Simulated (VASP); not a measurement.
Crystal: ZnGe2N2.

```
Zn Ge N
1.0
     3.99790    0.00000    0.00000
    -1.99895    3.46228    0.00000
     0.00000    0.00000    6.53965
Zn Ge N
1 2 2
Direct
  0.00000 0.00000 0.00000
  0.33333 0.66667 0.24366
  0.66667 0.33333 0.75634
  0.33333 0.66667 0.63470
  0.66667 0.33333 0.36530
```

The cell was generated, and may not be a known phase.

* Program: VASP 6.6.1
* Task: relaxation of cell and atoms
* Functional: PBE
* Potentials or basis: VASP PAW PBE potentials, release 64 (Zn, Ge_d, N_h)
* Cutoff: 1330 eV
* k mesh: 6 × 6 × 4
* Occupations: gaussian, width 0.1 eV
* Spin: no spin polarisation

At the start: pressure -16.2 GPa; volume 18.10 Å³/atom.

Task: How do energy, volume and symmetry change on relaxing?

Result: Over 32 steps the energy falls by 970.3 meV/atom and the volume is 14.46 Å³/atom (-20.1 %); space group P-3m1 (No. 164, to 0.1 Å) before and after.

Step by step:
| step | energy change (eV) | largest force (eV/Å) | pressure (GPa) | volume (Å³) |
| --- | --- | --- | --- | --- |
| 1 | 0.0000 | 2.8112 | -16.23 | 90.52 |
| 2 | -2.4500 | 2.6615 | -3.85 | 68.55 |
| 3 | -2.6349 | 2.2118 | 6.55 | 62.62 |
| 4 | -3.2236 | 0.5733 | 8.85 | 62.83 |
| 5 | -3.2904 | 0.6355 | 11.13 | 62.88 |
| 6 | -3.6866 | 0.8003 | -3.44 | 71.94 |
| 7 | -3.6869 | 0.8020 | -3.75 | 72.29 |
| 8 | -3.8727 | 0.2679 | -2.44 | 71.95 |
| 9 | -3.9388 | 0.2925 | -0.84 | 71.58 |
| 10 | -3.9430 | 0.5098 | -0.16 | 71.42 |
| 11 | -3.9912 | 0.3924 | -0.14 | 71.10 |
| 12 | -4.0286 | 0.8863 | 0.95 | 70.51 |
| 13 | -3.9979 | 2.1942 | 7.07 | 68.88 |
| 14 | -4.0397 | 1.2612 | 2.14 | 70.09 |
| 15 | -4.0663 | 1.3082 | 2.01 | 70.23 |
| 16 | -4.1608 | 1.4495 | 1.76 | 70.60 |
| 17 | -4.3223 | 1.2565 | 2.21 | 71.14 |
| 18 | -4.0245 | 0.8184 | 6.62 | 71.40 |
| 19 | -4.3631 | 1.0326 | 2.36 | 71.25 |
| 20 | -4.4224 | 0.7196 | 0.13 | 72.19 |
| 21 | -4.4653 | 0.8756 | -3.42 | 73.86 |
| 22 | -4.5244 | 0.7909 | -3.25 | 73.34 |
| 23 | -4.6752 | 0.5403 | -2.37 | 71.77 |
| 24 | -4.8052 | 0.1097 | 1.00 | 68.66 |
| 25 | -4.8054 | 0.1167 | 0.87 | 68.76 |
| 26 | -4.8186 | 0.1171 | 0.47 | 69.25 |
| 27 | -4.8323 | 0.3223 | -0.30 | 70.37 |
| 28 | -4.8426 | 0.1653 | 0.39 | 70.58 |
| 29 | -4.8462 | 0.0526 | 1.28 | 70.82 |
| 30 | -4.8506 | 0.1049 | 0.25 | 72.01 |
| 31 | -4.8507 | 0.1143 | 0.08 | 72.22 |
| 32 | -4.8514 | 0.0297 | -0.24 | 72.30 |

Final structure:
```yaml
crystal:
  lattice:
    - [3.04919, 0.00000, 0.00000]
    - [-1.52460, 2.64068, 0.00000]
    - [0.00000, 0.00000, 8.97965]
  atoms:
    - { symbol: Zn, position: [0.00000, 0.00000, 0.00000] }
    - { symbol: Ge, position: [0.33333, 0.66667, 0.25999] }
    - { symbol: Ge, position: [0.66667, 0.33333, 0.74001] }
    - { symbol: N, position: [0.33333, 0.66667, 0.66088] }
    - { symbol: N, position: [0.66667, 0.33333, 0.33912] }
```

Caveat: the volume moved by over 15 % at a fixed basis, so the end points are rough.

The PBE cell relaxation behind this (5 atoms in its input) took 67 min of wall time on one MPI rank of AMD EPYC 9R45 (Zen 5). Command: `mpirun -np 1 vasp_std > vasp.out`. The host was shared, so the time is rough.
